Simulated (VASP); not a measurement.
# Ir in VASP: single point with PBE

Aim: the single point of Ir with PBE.

Program: VASP 6.6.1. These are calculated values, not measurements. Logs are shortened: lines on timing, memory, paths and dates and some standing lists are left out, and cuts for length are marked.

### 1 The cell of the first run

The cell holds a slab with vacuum, 15 atoms: a = 5.430 Å, b = 5.430 Å, c = 26.650 Å, α = 90.00°, β = 90.00°, γ = 120.00°.

### 2 Single point, PBE (atoms taken out, then relaxed in part)

INCAR reads:

```
PREC = Accurate
ENCUT = 520
EDIFF = 1E-7
ISMEAR = 0
SIGMA = 0.1
LREAL = Auto
LASPH = True
NELM = 80
ALGO = Normal
ISIF = 2
LWAVE = False
LCHARG = False
LDIPOL = True
IDIPOL = 3
DIPOL = 0.5 0.5 0.491
GGA = PE
NBANDS = 80
```

KPOINTS reads:

```
regular mesh
0
Gamma
  6 6 1
```

POSCAR reads:

```
Ir
1.0
    5.4297315561      0.0000000000      0.0000000000
   -2.7148657781      4.7022854633      0.0000000000
    0.0000000000      0.0000000000     26.6500358979
Ir
15
Direct
    0.3333333333      0.1666666667      0.3752340161
    0.3333333333      0.6666666667      0.3752340161
    0.8333333333      0.1666666667      0.3752340161
    0.8333333333      0.6666666667      0.3752340161
    0.1666666667      0.3333333333      0.4584113387
    0.1666666667      0.8333333333      0.4584113387
    0.6666666667      0.3333333333      0.4584113387
    0.6666666667      0.8333333333      0.4584113387
    0.0046508075      0.0023254038      0.5420741951
    0.0000000000      0.5000000000      0.5415940905
    0.4976745962      0.0023254038      0.5420741951
    0.4976745962      0.4953491925      0.5420741951
    0.3374135283      0.6687067642      0.6218189951
    0.8312932358      0.1625864717      0.6218189951
    0.8312932358      0.6687067642      0.6218189951
```

Potentials or basis: VASP PAW PBE potentials, release 64 (Ir).

The run is started by

```console
$ cat potpaw_PBE.64/Ir/POTCAR > POTCAR
$ mpirun -np 1 vasp_std > vasp.out
```

OUTCAR:

```text
PREC = Accurate
   ENCUT = 520
   EDIFF = 1E-7
   ISMEAR = 0
   LREAL = Auto
   LASPH = True
   NELM = 80
   ISIF = 2
   GGA = PE

 ion  position               nearest neighbor table
   1  0.333  0.167  0.375-   4 2.71   4 2.71   3 2.71   3 2.71   2 2.71   2 2.71   5 2.71   7 2.71
                             6 2.71
   2  0.333  0.667  0.375-   3 2.71   3 2.71   4 2.71   4 2.71   1 2.71   1 2.71   6 2.71   8 2.71
                             5 2.71
   3  0.833  0.167  0.375-   2 2.71   2 2.71   1 2.71   1 2.71   4 2.71   4 2.71   7 2.71   5 2.71
                             8 2.71
   4  0.833  0.667  0.375-   1 2.71   1 2.71   2 2.71   2 2.71   3 2.71   3 2.71   8 2.71   6 2.71
                             7 2.71
   5  0.167  0.333  0.458-   8 2.71   8 2.71   7 2.71   7 2.71   6 2.71   6 2.71   1 2.71   3 2.71
                             2 2.71  10 2.71  12 2.72   9 2.72
   6  0.167  0.833  0.458-   7 2.71   7 2.71   8 2.71   8 2.71   5 2.71   5 2.71   2 2.71   4 2.71
                             1 2.71  10 2.71  11 2.72   9 2.72
   7  0.667  0.333  0.458-   6 2.71   6 2.71   5 2.71   5 2.71   8 2.71   8 2.71   3 2.71   1 2.71
                             4 2.71  10 2.71  11 2.72  12 2.72
   8  0.667  0.833  0.458-   5 2.71   5 2.71   6 2.71   6 2.71   7 2.71   7 2.71   4 2.71   2 2.71
                             3 2.71   9 2.74  12 2.74  11 2.74
   9  0.005  0.002  0.542-  15 2.64  14 2.64  12 2.68  11 2.68  10 2.71  10 2.71   5 2.72   6 2.72
                             8 2.74  12 2.75  11 2.75
  10  0.000  0.500  0.542-  13 2.66  14 2.66  15 2.66   7 2.71   6 2.71   5 2.71  12 2.71   9 2.71
                            11 2.71  11 2.71  12 2.71   9 2.71
  11  0.498  0.002  0.542-  14 2.64  13 2.64   9 2.68  12 2.68  10 2.71  10 2.71   6 2.72   7 2.72
                             8 2.74   9 2.75  12 2.75
  12  0.498  0.495  0.542-  15 2.64  13 2.64   9 2.68  11 2.68  10 2.71  10 2.71   5 2.72   7 2.72
                             8 2.74   9 2.75  11 2.75
  13  0.337  0.669  0.622-  11 2.64  12 2.64  10 2.66  14 2.68  15 2.68  14 2.75  15 2.75
  14  0.831  0.163  0.622-  11 2.64   9 2.64  10 2.66  13 2.68  15 2.68  13 2.75  15 2.75
  15  0.831  0.669  0.622-  12 2.64   9 2.64  10 2.66  13 2.68  14 2.68  13 2.75  14 2.75

  LATTYP: Found a hexagonal cell.
 ALAT       =     5.4297315561
 C/A-ratio  =     4.9081682257

  Lattice vectors:

 A1 = (   5.4297315561,   0.0000000000,   0.0000000000)
 A2 = (  -2.7148657781,   4.7022854633,   0.0000000000)
 A3 = (   0.0000000000,   0.0000000000,  26.6500358979)

Analysis of symmetry for initial positions (statically):
=====================================================================
 Subroutine PRICEL returns:
 Original cell was already a primitive cell.

 Routine SETGRP: Setting up the symmetry group for a
 hexagonal supercell.

 Subroutine GETGRP returns: Found  6 space group operations
 (whereof  2 operations were pure point group operations)
 out of a pool of 24 trial point group operations.

The static configuration has the point symmetry C_1h.
 The point group associated with its full space group is C_3v.

Analysis of symmetry for dynamics (positions and initial velocities):
=====================================================================
 Subroutine PRICEL returns:
 Original cell was already a primitive cell.

 Routine SETGRP: Setting up the symmetry group for a
 hexagonal supercell.

 Subroutine GETGRP returns: Found  6 space group operations
 (whereof  2 operations were pure point group operations)
 out of a pool of 24 trial point group operations.

The dynamic configuration has the point symmetry C_1h.
 The point group associated with its full space group is C_3v.

 Subroutine INISYM returns: Found  6 space group operations
 (whereof  2 operations are pure point group operations),
 and found     1 'primitive' translations

----------------------------------------------------------------------------------------

                                     Primitive cell

  volume of cell :     680.4327

  direct lattice vectors                    reciprocal lattice vectors
     5.429731556  0.000000000  0.000000000     0.184171168  0.106331273  0.000000000
    -2.714865778  4.702285463  0.000000000     0.000000000  0.212662546  0.000000000
     0.000000000  0.000000000 26.650035898     0.000000000  0.000000000  0.037523402

  length of vectors
     5.429731556  5.429731556 26.650035898     0.212662546  0.212662546  0.037523402

[... 60 lines left out ...]

 Following reciprocal coordinates:
            Coordinates               Weight
  0.000000  0.000000  0.000000      1.000000
  0.166667 -0.000000  0.000000      6.000000
  0.333333 -0.000000  0.000000      6.000000
  0.500000 -0.000000  0.000000      3.000000
  0.166667  0.166667  0.000000      6.000000
  0.333333  0.166667  0.000000     12.000000
  0.333333  0.333333  0.000000      2.000000
   k-points           NKPTS =      7   k-points in BZ     NKDIM =      7   number of bands    NBANDS=     80
   number of dos      NEDOS =    301   number of ions     NIONS =     15
   total plane-waves  NPLWV = 320000
   dimension x,y,z NGX =    40 NGY =   40 NGZ =  200
   dimension x,y,z NGXF=    80 NGYF=   80 NGZF=  400
   ions per type =              15
   NGX,Y,Z   is equivalent  to a cutoff of  12.25, 12.25, 12.48 a.u.
   NGXF,Y,Z  is equivalent  to a cutoff of  24.49, 24.49, 24.95 a.u.
 SYSTEM =  unknown system
   PREC   = accura    normal or accurate (medium, high low for compatibility)
   ISTART =      0    job   : 0-new  1-cont  2-samecut
   ICHARG =      2    charge: 1-file 2-atom 10-const
   ISPIN  =      1    spin polarized calculation?
   LNONCOLLINEAR =      F non collinear calculations
   LSORBIT =      F    spin-orbit coupling
   LASPH  =      T    aspherical Exc in radial PAW
   ENCUT  =  520.0 eV  38.22 Ry    6.18 a.u.  10.10 10.10 49.55*2*pi/ulx,y,z
   NELM   =     80;   NELMIN=  2; NELMDL= -5     # of ELM steps
   EDIFF  = 0.1E-06   stopping-criterion for ELM
   LREAL  =      T    real-space projection
   EDIFFG = 0.1E-05   stopping-criterion for IOM
   NSW    =      0    number of steps for IOM
   IBRION =     -1    ionic relax: 0-MD 1-quasi-New 2-CG
   NFREE  =      0    steps in history (QN), initial steepest desc. (CG)
   ISIF   =      2    stress and relaxation
   ISYM   =      2    0-nonsym 1-usesym 2-fastsym
   POTIM  = 0.5000    time-step for ionic-motion
   TEBEG  =    0.0;   TEEND  =   0.0 temperature during run
   PSTRESS=    0.0 pullay stress
   NELECT =     135.0000    total number of electrons
   NUPDOWN=      -1.0000    fix difference up-down
   EMIN   =  10.00;   EMAX   =-10.00  energy-range for DOS
   EFERMI =   0.00;   METHOD = LEGACY
   ISMEAR =     0;   SIGMA  =   0.10  broadening in eV -4-tet -1-fermi 0-gaus
   EFERMI_NEDOS =   21; number of points for ismear=-14 and -15
   IALGO  =     38    algorithm
   IMIX   =      4    mixing-type and parameters
     AMIX     =   0.40;   BMIX     =  1.00
     AMIX_MAG =   1.60;   BMIX_MAG =  1.00
  volume/ion in A,a.u.               =      45.36       306.12
  Fermi-wavevector in a.u.,A,eV,Ry     =   0.954826  1.804360 12.404340  0.911693
  Thomas-Fermi vector in A             =   2.083608
   LORBIT       =      0    0 simple, 1 ext, 2 COOP (PROOUT), +10 PAW based schemes
   GGA     = PE    functional components
   LHFCALC =     F    Hartree Fock is set to
   AEXX    =    0.0000 exact exchange contribution
   IVDW    =     0    specifies the selected vdW correction
   LEPSILON=     F    determine dielectric tensor
   LRPA    =     F    only Hartree local field effects (RPA)
 non-spin polarized calculation
 Gauss-broadening in eV      SIGMA  =   0.10
  energy-cutoff  :      520.00
  volume of cell :      680.43
 maximum number of plane-waves:     18378
   NGX = 21   NGY = 21   NGZ = 99

 dipolmoment           0.000000      0.000000      0.009080 electrons x Angstroem

 number of electron     135.0000007 magnetization

 dipolmoment           0.000000      0.000000     -0.043823 electrons x Angstroem

 Free energy of the ion-electron system (eV)
  ---------------------------------------------------
  ext. energy  EPLUGINS =         0.00000000
  ---------------------------------------------------
  free energy    TOTEN  =      -123.85916058 eV

  energy without entropy =     -123.76008372  energy(sigma->0) =     -123.80962215

 E-fermi :  -0.5175     XC(G=0):  -5.1736

 val. band max:       -0.5234983260   @ k =   0.3333   0.3333   0.0000
 cond. band min:      -0.4973124980   @ k =   0.1667  -0.0000   0.0000
 fundamental gap:      0.0261858281
 Fermi energy:        -0.5175185970

 k-point     1 :       0.0000    0.0000    0.0000
  band No.  band energies     occupation
      1     -10.8239      2.00000
      2      -9.2662      2.00000
      3      -8.2609      2.00000
      4      -8.0001      2.00000
      5      -8.0001      2.00000
      6      -7.9940      2.00000
[... 563 lines left out ...]
     78      -0.0117      0.00000
     79       0.0500      0.00000
 [bands above 79 left out]

------------------------ aborting loop because EDIFF is reached ----------------------------------------

 vacuum level on the upper side and lower side of the slab       (xc-potential included)        -0.238         0.066

  FORCE on cell =-STRESS in cart. coord.  units (eV):
  Direction    XX          YY          ZZ          XY          YZ          ZX
  --------------------------------------------------------------------------------------
  -------------------------------------------------------------------------------------
  Total       -7.8661074     -7.8661074     -0.4788335      0.0000000      0.0000000      0.0000000
  in kB      -18.5218903    -18.5218903     -1.1274828      0.0000000      0.0000000      0.0000000
  external PRESSURE =     -12.7237545 kB  Pullay stress =       0.0000000 kB

 VOLUME and BASIS-vectors are now :
 -----------------------------------------------------------------------------
  energy-cutoff  :      520.00
  volume of cell :      680.43
      direct lattice vectors                 reciprocal lattice vectors
     5.429731556  0.000000000  0.000000000     0.184171168  0.106331273  0.000000000
    -2.714865778  4.702285463  0.000000000     0.000000000  0.212662546  0.000000000
     0.000000000  0.000000000 26.650035898     0.000000000  0.000000000  0.037523402

 POSITION                                       TOTAL-FORCE (eV/Angst)
 -----------------------------------------------------------------------------------
      1.35743      0.78371     10.00000         0.000000     -0.000000      0.190965
     -0.00000      3.13486     10.00000         0.073897      0.042664      0.062096
      4.07230      0.78371     10.00000         0.000000     -0.085329      0.062096
      2.71487      3.13486     10.00000        -0.073897      0.042664      0.062096
      0.00000      1.56743     12.21668         0.063557     -0.036695     -0.041200
     -1.35743      3.91857     12.21668        -0.000000      0.073389     -0.041200
      2.71487      1.56743     12.21668        -0.063557     -0.036695     -0.041200
      1.35743      3.91857     12.21668         0.000000     -0.000000     -0.375084
      0.01894      0.01093     14.44630         0.011391      0.006577      0.008392
     -1.35743      2.35114     14.43350         0.000000     -0.000000     -0.003530
      2.69593      0.01093     14.44630        -0.011391      0.006577      0.008392
      1.35743      2.32927     14.44630         0.000000     -0.013154      0.008392
      0.01662      3.14445     16.57150         0.003554      0.002052      0.033261
      4.07230      0.76453     16.57150         0.000000     -0.004103      0.033261
      2.69825      3.14445     16.57150        -0.003554      0.002052      0.033261
 -----------------------------------------------------------------------------------
    total drift:                               -0.000000      0.000000      0.010806

  FREE ENERGIE OF THE ION-ELECTRON SYSTEM (eV)
  ---------------------------------------------------
  free  energy   TOTEN  =      -123.8591605815 eV

  energy  without entropy=     -123.7600837165  energy(sigma->0) =     -123.80962215

 vacuum level on the upper side and lower side of the slab         4.654         4.960
```

Run time: 32 min. Hardware: 1 thread of AMD EPYC 9R14 (Zen 4), shared host; peak memory 0.73 GiB.

Results:

```yaml
Free_energy: -123.8592 eV
Largest_force: 0.375 eV/Å
Band_gap_on_the_k_mesh: zero (an odd number of electrons rules out a gap without spin polarisation)
```

Forces in eV/Å, atoms in the order of the input:
```
Ir   0.000  0.000  0.191
Ir   0.074  0.043  0.062
Ir   0.000 -0.085  0.062
Ir  -0.074  0.043  0.062
Ir   0.064 -0.037 -0.041
Ir   0.000  0.073 -0.041
Ir  -0.064 -0.037 -0.041
Ir   0.000  0.000 -0.375
Ir   0.011  0.007  0.008
Ir   0.000  0.000 -0.004
Ir  -0.011  0.007  0.008
Ir   0.000 -0.013  0.008
Ir   0.004  0.002  0.033
Ir   0.000 -0.004  0.033
Ir  -0.004  0.002  0.033
```

Caveat: the cell differs from its parent crystal (atoms taken out, then relaxed in part); spin-orbit coupling is left out, which moves the levels of the heavy elements.

The gap in the log of VASP goes by the Fermi energy; the results here count the filled bands.